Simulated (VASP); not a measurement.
# SiW2 (Pmmn) in VASP: single point with PBE

Aim: the single point of SiW2 with PBE.

All numbers are computed with VASP 6.6.1; they aren't measurements. Logs are shortened: lines on timing, memory, paths and dates and some standing lists are left out, and cuts for length are marked.

### 1 The cell of the first run

It takes space group Pmmn (No. 59, orthorhombic). Conventional cell: a = 3.166 Å, b = 4.241 Å, c = 6.752 Å, α = 90.00°, β = 90.00°, γ = 90.00°. Si (site symmetry mm2) has 9 W at 2.46 to 2.85 Å and 2 Si at 3.17 Å within 3.2 Å. Within 3.4 Å of W (site symmetry mm2) lie 4 Si at 2.56 to 2.85 Å and 10 W at 2.65 to 3.20 Å. W (site symmetry mm2) has 5 Si at 2.46 to 2.67 Å and 6 W at 2.78 to 3.20 Å within 3.2 Å.

### 2 Single point, PBE

File INCAR:

```
SYSTEM = SiW2
PREC = Accurate ; ENCUT = 520
EDIFF = 1E-6 ; ISMEAR = 0
SIGMA = 0.2 ; LREAL = .FALSE.
LASPH = .TRUE. ; NELM = 80
ALGO = Fast ; ISIF = 2
LWAVE = .FALSE. ; LCHARG = .FALSE.
GGA = PE ; NBANDS = 76
```

File KPOINTS:

```
regular mesh
0
G
  6 4 4
  0 0 0
```

File POSCAR:

```
SiW2
1.0
   -4.2409886642     -0.0083075351     -0.0002803871
    0.0003978422      0.0008026853     -6.7518983505
    0.0124060981     -6.3318355124     -0.0007459576
Si W
4 8
Direct
    1.0000045600      0.2895796548      0.7500002243
    1.0000090020      0.2895820149      0.2499988929
    0.4999922811      0.7104200103      0.5000080707
    0.4999945723      0.7104178161      0.9999935585
    0.9999986489     -0.0074799484      0.4999979034
   -0.0000008538     -0.0074820363      0.0000013800
    0.5000015139      0.0074839022      0.7500027169
    0.5000008563      0.0074795773      0.2500003858
    0.9999942727      0.6532308608      0.7500005386
    0.9999856761      0.6532333889      0.2500014506
    0.5000110363      0.3467668349      0.9999990035
    0.5000084341      0.3467679246      0.4999958749
```

Potentials or basis: VASP PAW PBE potentials, release 64 (Si, W_sv).

On the command line:

```bash
> cat potpaw_PBE.64/Si/POTCAR potpaw_PBE.64/W_sv/POTCAR > POTCAR
> mpirun -np 1 vasp_std > vasp.out
```

OUTCAR:

```text
SYSTEM = SiW2
   PREC = Accurate
   ENCUT = 520
   EDIFF = 1E-6
   ISMEAR = 0
   LREAL = .FALSE.
   LASPH = .TRUE.
   NELM = 80
   ISIF = 2
   GGA = PE

 ion  position               nearest neighbor table
   1  0.000  0.290  0.750-   9 2.46   5 2.56   6 2.56  11 2.67  12 2.67  11 2.67  12 2.67   7 2.85
                             7 2.85
   2  0.000  0.290  0.250-  10 2.46   5 2.56   6 2.56  12 2.67  12 2.67  11 2.67  11 2.67   8 2.85
                             8 2.85
   3  0.500  0.710  0.500-  12 2.46   7 2.56   8 2.56   9 2.67   9 2.67  10 2.67  10 2.67   5 2.85
                             5 2.85
   4  0.500  0.710  1.000-  11 2.46   7 2.56   8 2.56   9 2.67   9 2.67  10 2.67  10 2.67   6 2.85
                             6 2.85
   5  1.000  0.993  0.500-   1 2.56   2 2.56   8 2.65   8 2.65   7 2.65   7 2.65  10 2.78   9 2.78
                             3 2.85   3 2.85   6 3.17   6 3.17  12 3.20  12 3.20
   6  1.000  0.993  0.000-   2 2.56   1 2.56   7 2.65   8 2.65   8 2.65   7 2.65  10 2.78   9 2.78
                             4 2.85   4 2.85   5 3.17   5 3.17  11 3.20  11 3.20
   7  0.500  0.007  0.750-   4 2.56   3 2.56   6 2.65   6 2.65   5 2.65   5 2.65  11 2.78  12 2.78
                             1 2.85   1 2.85   8 3.17   8 3.17   9 3.20   9 3.20
   8  0.500  0.007  0.250-   3 2.56   4 2.56   5 2.65   6 2.65   5 2.65   6 2.65  12 2.78  11 2.78
                             2 2.85   2 2.85   7 3.17   7 3.17  10 3.20  10 3.20
   9  1.000  0.653  0.750-   1 2.46   3 2.67   4 2.67   4 2.67   3 2.67   6 2.78   5 2.78  10 3.17
                            10 3.17   7 3.20   7 3.20  11 3.36  12 3.36  11 3.36  12 3.36
  10  1.000  0.653  0.250-   2 2.46   4 2.67   3 2.67   3 2.67   4 2.67   5 2.78   6 2.78   9 3.17
                             9 3.17   8 3.20   8 3.20  12 3.36  11 3.36  12 3.36  11 3.36
  11  0.500  0.347  1.000-   4 2.46   1 2.67   2 2.67   2 2.67   1 2.67   7 2.78   8 2.78  12 3.17
                            12 3.17   6 3.20   6 3.20  10 3.36   9 3.36   9 3.36  10 3.36
  12  0.500  0.347  0.500-   3 2.46   2 2.67   2 2.67   1 2.67   1 2.67   8 2.78   7 2.78  11 3.17
                            11 3.17   5 3.20   5 3.20  10 3.36   9 3.36   9 3.36  10 3.36

  LATTYP: Found a simple orthorhombic cell.
 ALAT       =     4.2409968101
 B/A-ratio  =     1.4930093074
 C/A-ratio  =     1.5920545834

  Lattice vectors:

 A1 = (   4.2409886642,   0.0083075351,   0.0002803871)
 A2 = (   0.0124060981,  -6.3318355124,  -0.0007459576)
 A3 = (   0.0003978422,   0.0008026853,  -6.7518983505)

Analysis of symmetry for initial positions (statically):
=====================================================================
 Subroutine PRICEL returns:
 Original cell was already a primitive cell.

 Routine SETGRP: Setting up the symmetry group for a
 simple orthorhombic supercell.

[... 154 lines left out ...]
   EFERMI =   0.00;   METHOD = LEGACY
   ISMEAR =     0;   SIGMA  =   0.20  broadening in eV -4-tet -1-fermi 0-gaus
   EFERMI_NEDOS =   21; number of points for ismear=-14 and -15
   IALGO  =     68    algorithm
   IMIX   =      4    mixing-type and parameters
     AMIX     =   0.40;   BMIX     =  1.00
     AMIX_MAG =   1.60;   BMIX_MAG =  1.00
  volume/ion in A,a.u.               =      15.11       101.96
  Fermi-wavevector in a.u.,A,eV,Ry     =   1.457706  2.754666 28.911127  2.124908
  Thomas-Fermi vector in A             =   2.574476
   LORBIT       =      0    0 simple, 1 ext, 2 COOP (PROOUT), +10 PAW based schemes
   GGA     = PE    functional components
   LHFCALC =     F    Hartree Fock is set to
   AEXX    =    0.0000 exact exchange contribution
   IVDW    =     0    specifies the selected vdW correction
   LEPSILON=     F    determine dielectric tensor
   LRPA    =     F    only Hartree local field effects (RPA)
 non-spin polarized calculation
 RMM-DIIS sequential band-by-band and
 Gauss-broadening in eV      SIGMA  =   0.20
  energy-cutoff  :      520.00
  volume of cell :      181.31
 maximum number of plane-waves:      4924
 NGX is ok and might be reduce to    32

 number of electron     127.9999987 magnetization

 Free energy of the ion-electron system (eV)
  ---------------------------------------------------
  ext. energy  EPLUGINS =         0.00000000
  ---------------------------------------------------
  free energy    TOTEN  =      -125.79887697 eV

  energy without entropy =     -125.67395872  energy(sigma->0) =     -125.73641784

 E-fermi :  11.1530     XC(G=0): -12.9300

 val. band max:       11.1329225525   @ k =   0.3333   0.2500   0.0000
 cond. band min:      11.1644825376   @ k =   0.1667   0.5000   0.5000
 fundamental gap:      0.0315599852
 Fermi energy:        11.1530229738

 k-point     1 :       0.0000    0.0000    0.0000
  band No.  band energies     occupation
      1     -62.9774      2.00000
      2     -62.8735      2.00000
      3     -62.8735      2.00000
      4     -62.8253      2.00000
      5     -62.8155      2.00000
      6     -62.8079      2.00000
[... 1885 lines left out ...]
     75      13.5936      0.00000
     76      13.6660      0.00000

 [... further k-points ...]
[... 5 lines left out ...]
  --------------------------------------------------------------------------------------
  -------------------------------------------------------------------------------------
  Total        0.4272395      0.3702309      0.2904787      0.0001117      0.0000066     -0.0013082
  in kB        3.7753541      3.2715905      2.5668507      0.0009867      0.0000579     -0.0115603
  external PRESSURE =       3.2045984 kB  Pullay stress =       0.0000000 kB

 VOLUME and BASIS-vectors are now :
 -----------------------------------------------------------------------------
  energy-cutoff  :      520.00
  volume of cell :      181.31
      direct lattice vectors                 reciprocal lattice vectors
    -4.240988664 -0.008307535 -0.000280387    -0.235793169 -0.000461993 -0.000013949
     0.000397842  0.000802685 -6.751898351     0.000009758  0.000017468 -0.148106492
     0.012406098 -6.331835512 -0.000745958     0.000309368 -0.157931479 -0.000018757

 POSITION                                       TOTAL-FORCE (eV/Angst)
 -----------------------------------------------------------------------------------
      0.00940     -4.74865     -1.95577        -0.000104     -0.000001      0.003906
      0.00318     -1.58272     -1.95541         0.000094     -0.000000      0.003969
     -2.11398     -3.16955     -4.79720         0.000025      0.000398     -0.003988
     -2.10778     -6.33538     -4.79756         0.000027     -0.000397     -0.003988
     -4.23439     -3.17342     -6.70205        -0.000238     -0.000131     -0.013382
     -4.24059     -0.00752     -6.70166        -0.000238      0.000133     -0.013382
     -2.11119     -4.75304     -0.05123         0.000220     -0.000001      0.013547
     -2.11739     -1.58711     -0.05083         0.000241     -0.000001      0.013501
     -4.23140     -4.75666     -4.41139        -0.000335     -0.000002      0.014449
     -4.23757     -1.59075     -4.41103        -0.000668     -0.000003      0.014510
     -2.10800     -6.33570     -2.34222         0.000488      0.000068     -0.014572
     -2.11419     -3.16977     -2.34185         0.000488     -0.000063     -0.014572
 -----------------------------------------------------------------------------------
    total drift:                                0.000012     -0.019200     -0.000031

  FREE ENERGIE OF THE ION-ELECTRON SYSTEM (eV)
  ---------------------------------------------------
  free  energy   TOTEN  =      -125.7988769671 eV

  energy  without entropy=     -125.6739587169  energy(sigma->0) =     -125.73641784
```

OSZICAR:

```text
N       E                     dE             d eps       ncg     rms          rms(c)
DAV:   1     0.167837324177E+04    0.16784E+04   -0.70313E+04  6416   0.188E+03
DAV:   2     0.167640013902E+00   -0.16782E+04   -0.16338E+04  6416   0.600E+02
DAV:   3    -0.125897941669E+03   -0.12607E+03   -0.11821E+03  7440   0.146E+02
[... 11 lines left out ...]
RMM:  15    -0.125798869905E+03    0.51210E-05   -0.47556E-04  8850   0.581E-02    0.185E-02
RMM:  16    -0.125798878680E+03   -0.87749E-05   -0.15423E-04  8675   0.319E-02    0.135E-02
RMM:  17    -0.125798879037E+03   -0.35688E-06   -0.24752E-05  8017   0.144E-02    0.100E-02
RMM:  18    -0.125798877426E+03    0.16109E-05   -0.78084E-06  6631   0.796E-03    0.480E-03
RMM:  19    -0.125798876967E+03    0.45924E-06   -0.59737E-06  6474   0.572E-03
   1 F= -.12579888E+03 E0= -.12573642E+03  d E =-.124918E+00
```

stdout:

```text
POSCAR found type information on POSCAR SiW
 POSCAR found :  2 types and      12 ions
 scaLAPACK will be used
 LDA part: xc-table for (Slater+PW92), standard interpolation
 POSCAR, INCAR and KPOINTS ok, starting setup
 FFT: planning ... GRIDC
 FFT: planning ... GRID_SOFT
 FFT: planning ... GRID
 WAVECAR not read
 entering main loop
```

Wall time 13 min (1 thread of Intel Xeon 8481C, shared host); peak memory 0.53 GiB.

What came out:

| Quantity | Value |
| --- | --- |
| Free energy | -125.7989 eV |
| Pressure | 0.3 GPa |
| Largest force | 0.015 eV/Å |
| Band gap on the k mesh | zero (bands 64 and 65 overlap by 1.01 eV) |

Forces in eV/Å, atoms in the order of the input:
```
Si   0.000  0.000  0.004
Si   0.000  0.000  0.004
Si   0.000  0.000 -0.004
Si   0.000  0.000 -0.004
W    0.000  0.000 -0.013
W    0.000  0.000 -0.013
W    0.000  0.000  0.014
W    0.000  0.000  0.014
W    0.000  0.000  0.014
W   -0.001  0.000  0.015
W    0.000  0.000 -0.015
W    0.000  0.000 -0.015
```

Caveat: spin-orbit coupling is left out, which moves the levels of the heavy elements.

The gap in the log of VASP goes by the Fermi energy; the results here count the filled bands.